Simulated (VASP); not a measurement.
# HfN (F222) in VASP: single point with PBEsol

Aim: the single point of HfN with PBEsol.

All numbers are computed with VASP 6.6.1; they aren't measurements. Logs are shortened: lines on timing, memory, paths and dates and some standing lists are left out, and cuts for length are marked.

### 1 The cell of the first run

Symmetry: F222, No. 22, orthorhombic system. The conventional cell has a = 4.502 Å, b = 4.867 Å, c = 5.232 Å, α = 90.00°, β = 90.00°, γ = 90.00°. Hf (site symmetry 222) has 4 N at 2.11 Å within 2.8 Å. N (site symmetry 222) has 4 Hf at 2.11 Å within 2.8 Å.

### 2 Single point, PBEsol (strain -0.0750 x Voigt [1, -1, 0, 0, 0, 0])

INCAR

```
  PREC = Accurate
  ENCUT = 520
  EDIFF = 1E-6
  ISMEAR = 0
  SIGMA = 0.15
  LREAL = F
  LASPH = T
  NELM = 60
  ALGO = Normal
  ISIF = 2
  LWAVE = F
  LCHARG = F
  GGA = PS
  NBANDS = 14
```

KPOINTS

```
regular mesh
0
Gamma
  22 22 22
```

POSCAR

```
HfN
1.0
    0.0000000000      2.6160491460      2.4335340893
    2.2510190326      0.0000000000      2.4335340893
    2.2510190326      2.6160491460      0.0000000000
Hf N
1 1
Direct
    0.0000000000      0.0000000000      0.0000000000
    0.7500000000      0.7500000000      0.7500000000
```

Potentials or basis: VASP PAW PBE potentials, release 64 (Hf_pv, N).

The run is started by

```console
> cat potpaw_PBE.64/Hf_pv/POTCAR potpaw_PBE.64/N/POTCAR > POTCAR
> mpirun -np 1 vasp_std > vasp.out
```

OUTCAR:

```text
PREC = Accurate
   ENCUT = 520
   EDIFF = 1E-6
   ISMEAR = 0
   LREAL = F
   LASPH = T
   NELM = 60
   ISIF = 2
   GGA = PS

 ion  position               nearest neighbor table
   1  0.000  0.000  0.000-   2 2.11   2 2.11   2 2.11   2 2.11
   2  0.750  0.750  0.750-   1 2.11   1 2.11   1 2.11   1 2.11

  LATTYP: Found a face centered orthorhombic cell.
 ALAT       =     4.5020380652
 B/A-ratio  =     1.0810810811
 C/A-ratio  =     1.1621621622

  Lattice vectors:

 A1 = (   0.0000000000,   2.6160491460,  -2.4335340893)
 A2 = (   2.2510190326,   2.6160491460,   0.0000000000)
 A3 = (   2.2510190326,   0.0000000000,  -2.4335340893)

Analysis of symmetry for initial positions (statically):
=====================================================================
 Subroutine PRICEL returns:
 Original cell was already a primitive cell.

 Routine SETGRP: Setting up the symmetry group for a
 face centered orthorhombic supercell.

 Subroutine GETGRP returns: Found  4 space group operations
 (whereof  4 operations were pure point group operations)
 out of a pool of  8 trial point group operations.

The static configuration has the point symmetry D_2 .

Analysis of symmetry for dynamics (positions and initial velocities):
=====================================================================
 Subroutine PRICEL returns:
 Original cell was already a primitive cell.

 Routine SETGRP: Setting up the symmetry group for a
 face centered orthorhombic supercell.

 Subroutine GETGRP returns: Found  4 space group operations
 (whereof  4 operations were pure point group operations)
 out of a pool of  8 trial point group operations.

The dynamic configuration has the point symmetry D_2 .

 Subroutine INISYM returns: Found  4 space group operations
 (whereof  4 operations are pure point group operations),
 and found     1 'primitive' translations

----------------------------------------------------------------------------------------

                                     Primitive cell

  volume of cell :      28.6611

  direct lattice vectors                    reciprocal lattice vectors
     0.000000000  2.616049146  2.433534089    -0.222121623  0.191127908  0.205462501
     2.251019033  0.000000000  2.433534089     0.222121623 -0.191127908  0.205462501
     2.251019033  2.616049146  0.000000000     0.222121623  0.191127908 -0.205462501

  length of vectors
     3.572926153  3.314992436  3.451202663     0.357886479  0.357886479  0.357886479

[... 85 lines left out ...]
   NFREE  =      0    steps in history (QN), initial steepest desc. (CG)
   ISIF   =      2    stress and relaxation
   ISYM   =      2    0-nonsym 1-usesym 2-fastsym
   POTIM  = 0.5000    time-step for ionic-motion
   TEBEG  =    0.0;   TEEND  =   0.0 temperature during run
   PSTRESS=    0.0 pullay stress
   NELECT =      15.0000    total number of electrons
   NUPDOWN=      -1.0000    fix difference up-down
   EMIN   =  10.00;   EMAX   =-10.00  energy-range for DOS
   EFERMI =   0.00;   METHOD = LEGACY
   ISMEAR =     0;   SIGMA  =   0.15  broadening in eV -4-tet -1-fermi 0-gaus
   EFERMI_NEDOS =   21; number of points for ismear=-14 and -15
   IALGO  =     38    algorithm
   IMIX   =      4    mixing-type and parameters
     AMIX     =   0.40;   BMIX     =  1.00
     AMIX_MAG =   1.60;   BMIX_MAG =  1.00
  volume/ion in A,a.u.               =      14.33        96.71
  Fermi-wavevector in a.u.,A,eV,Ry     =   1.319292  2.493101 23.681384  1.740533
  Thomas-Fermi vector in A             =   2.449201
   LORBIT       =      0    0 simple, 1 ext, 2 COOP (PROOUT), +10 PAW based schemes
   GGA     = PS    functional components
   LHFCALC =     F    Hartree Fock is set to
   AEXX    =    0.0000 exact exchange contribution
   IVDW    =     0    specifies the selected vdW correction
   LEPSILON=     F    determine dielectric tensor
   LRPA    =     F    only Hartree local field effects (RPA)
 non-spin polarized calculation
 Gauss-broadening in eV      SIGMA  =   0.15
  energy-cutoff  :      520.00
  volume of cell :       28.66
 maximum number of plane-waves:       791
   NGX = 13   NGY = 13   NGZ = 13

 number of electron      15.0000002 magnetization

 Free energy of the ion-electron system (eV)
  ---------------------------------------------------
  ext. energy  EPLUGINS =         0.00000000
  ---------------------------------------------------
  free energy    TOTEN  =       -22.12482077 eV

  energy without entropy =      -22.11684970  energy(sigma->0) =      -22.12083523

 E-fermi :   5.8953     XC(G=0): -11.5586

 val. band max:        5.8934755495   @ k =   0.2273   0.4091   0.0455
 cond. band min:       5.8975966610   @ k =  -0.2273   0.1818   0.3182
 fundamental gap:      0.0041211115
 Fermi energy:         5.8953254166

 k-point     1 :       0.0000    0.0000    0.0000
  band No.  band energies     occupation
      1     -25.1198      2.00000
      2     -25.1064      2.00000
      3     -25.0944      2.00000
      4     -10.3741      2.00000
      5       0.1695      2.00000
      6       0.4258      2.00000
      7       0.5806      2.00000
      8       5.0874      2.00000
      9       7.3364      0.00000
     10       8.9217      0.00000
     11      11.2996      0.00000
     12      12.5719      0.00000
     13      13.7138      0.00000
     14      18.2855      0.00000
[... 377 lines left out ...]
      1     -25.6385      2.00000
      2     -25.2112      2.00000
      3     -25.1475      2.00000
      4      -9.1878      2.00000
      5       0.0437      2.00000
      6       0.5950      2.00000
      7       1.2759      2.00000
      8       7.2614      0.00000
      9       8.5061      0.00000
     10       8.7686      0.00000
     11       9.9979      0.00000
     12      11.4153      0.00000
     13      11.9492      0.00000
     14      15.4535      0.00000

 [... further k-points ...]
[... 5 lines left out ...]
  --------------------------------------------------------------------------------------
  -------------------------------------------------------------------------------------
  Total        1.5625511     -2.2215233      0.2534264      0.0000000      0.0000000      0.0000000
  in kB       87.3478714   -124.1849476     14.1667379      0.0000000      0.0000000      0.0000000
  external PRESSURE =      -7.5567795 kB  Pullay stress =       0.0000000 kB

 VOLUME and BASIS-vectors are now :
 -----------------------------------------------------------------------------
  energy-cutoff  :      520.00
  volume of cell :       28.66
      direct lattice vectors                 reciprocal lattice vectors
     0.000000000  2.616049146  2.433534089    -0.222121623  0.191127908  0.205462501
     2.251019033  0.000000000  2.433534089     0.222121623 -0.191127908  0.205462501
     2.251019033  2.616049146  0.000000000     0.222121623  0.191127908 -0.205462501

 POSITION                                       TOTAL-FORCE (eV/Angst)
 -----------------------------------------------------------------------------------
      0.00000      0.00000      0.00000         0.000000     -0.000000      0.000000
      3.37653      3.92407      3.65030        -0.000000      0.000000     -0.000000
 -----------------------------------------------------------------------------------
    total drift:                                0.000000     -0.000000     -0.000000

  FREE ENERGIE OF THE ION-ELECTRON SYSTEM (eV)
  ---------------------------------------------------
  free  energy   TOTEN  =       -22.1248207724 eV

  energy  without entropy=      -22.1168496975  energy(sigma->0) =      -22.12083523
```

stdout:

```text
POSCAR found type information on POSCAR HfN
 POSCAR found :  2 types and       2 ions
 scaLAPACK will be used
 -----------------------------------------------------------------------------
|                                                                             |
|                                                                             |
|     You enforced a specific xc type in the INCAR file but a different       |
|     I HOPE YOU KNOW WHAT YOU ARE DOING!                                     |
|                                                                             |
 -----------------------------------------------------------------------------

 LDA part: xc-table for (Slater+PW92), standard interpolation
 POSCAR, INCAR and KPOINTS ok, starting setup
 FFT: planning ... GRIDC
 FFT: planning ... GRID_SOFT
 FFT: planning ... GRID
 WAVECAR not read
 entering main loop
```

It took 5.6 min on 1 thread of AMD EPYC 9R45 (Zen 5), shared host; peak memory 0.67 GiB.

Results:

```
Free energy            : -22.1248 eV
Pressure               : -0.8 GPa
Band gap on the k mesh : zero (an odd number of electrons rules out a gap without spin polarisation)
```

Stress tensor (GPa, compression positive):
```
  8.73   0.00   0.00
  0.00 -12.42   0.00
  0.00   0.00   1.42
```

Levels at points of the mesh, in eV from the Fermi level:
```
           k point  band 4  band 5  band 6  band 7  band 8  band 9  band 10  band 11  band 12  band 13
(0.00, 0.00, 0.00)  -16.27   -5.73   -5.47   -5.31   -0.81    1.44     3.03     5.40     6.68     7.82
(0.50, 0.00, 0.00)  -15.09   -5.85   -5.30   -4.61    1.41    2.67     3.05     3.89     5.45     5.88
(0.50, 0.50, 0.00)  -14.66   -7.13   -3.97   -3.47   -1.15    1.51     4.72     4.74     5.05    10.44
(0.50, 0.00, 0.50)  -14.60   -7.27   -3.54   -3.30   -1.61    1.77     4.31     4.67     4.71     9.01
(0.00, 0.50, 0.50)  -14.80   -6.94   -3.97   -3.75   -0.63    2.02     4.38     4.58     4.96    11.57
```

Caveat: the cell differs from its parent crystal (strain -0.0750 x Voigt [1, -1, 0, 0, 0, 0]); the stress differs along the axes, from -12 to 9 GPa; the PAW data sets were made with another functional, which shifts forces and pressure a little; spin-orbit coupling is left out, which moves the levels of the heavy elements; an odd number of electrons without spin polarisation forces a metal; a magnetic or distorted state may lie lower.
